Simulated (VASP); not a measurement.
Here is a VASP 6.6.1 calculation.

File INCAR:

```
  ALGO = Normal
  DIPOL = 0.5 0.5 0.641
  EDIFF = 1E-6
  ENCUT = 400
  GGA = PS
  GGA_COMPAT = F
  IDIPOL = 3
  ISIF = 2
  ISMEAR = 0
  IVDW = 12
  LASPH = T
  LCHARG = F
  LDIPOL = T
  LREAL = F
  LWAVE = F
  NBANDS = 64
  NELM = 120
  NELMDL = -8
  PREC = Accurate
  SIGMA = 0.04
```

KPOINTS

```
k-points
0
Gamma
  6 6 1
```

File POSCAR:

```
MoS2
1.0
    6.2337693300      0.0000000000      0.0000000000
   -3.1168846650      5.3986026011      0.0000000000
    0.0000000000      0.0000000000     25.9177791867
S Mo
8 4
Direct
    0.4573531568      0.6986802483      0.5785604987
    0.4441768517      0.1872443085      0.5785604987
    0.9556127915      0.6855039432      0.5785604987
    0.9523809333      0.1904761667      0.5823404292
    0.4542605262      0.6928211602      0.7015443373
    0.4500359398      0.1900107661      0.7015443373
    0.9528463339      0.6885965738      0.7015443373
    0.9523809333      0.1904761667      0.7013146212
    0.2857142667      0.8571428333      0.6415700529
    0.2882884381      0.3608609620      0.6413029047
    0.7868582238      0.8545686619      0.6413029047
    0.7819961380      0.3559988762      0.6413029047
```

Potentials or basis: VASP PAW PBE potentials, release 64 (S, Mo_sv).

Command:

```console
$ cat potpaw_PBE.64/S/POTCAR potpaw_PBE.64/Mo_sv/POTCAR > POTCAR
$ mpirun -np 1 vasp_std > vasp.out
```

What does it give for the largest force?

0.999 eV/Å.

Estimate the band gap on the k mesh.

1.82 eV.

What does it give for the dispersion energy per atom?

-0.249 eV.

Forces on the atoms (eV/Å):
```
S    0.029 -0.348  0.936
S    0.287  0.199  0.936
S   -0.316  0.149  0.936
S    0.000  0.000 -0.271
S    0.036 -0.025  0.046
S    0.004  0.044  0.046
S   -0.040 -0.018  0.046
S    0.000  0.000  0.033
Mo   0.000  0.000 -0.968
Mo  -0.063 -0.035 -0.580
Mo   0.001  0.072 -0.580
Mo   0.062 -0.037 -0.580
```

Caveat: the PAW data sets were made with another functional, which shifts forces and pressure a little.

Run time: the PBEsol+D3(BJ) single point behind this (12 atoms in its input) took 11 min of wall time on one MPI rank of Intel Xeon Platinum 8375C (Ice Lake). The host was shared with other jobs, which can slow a run.
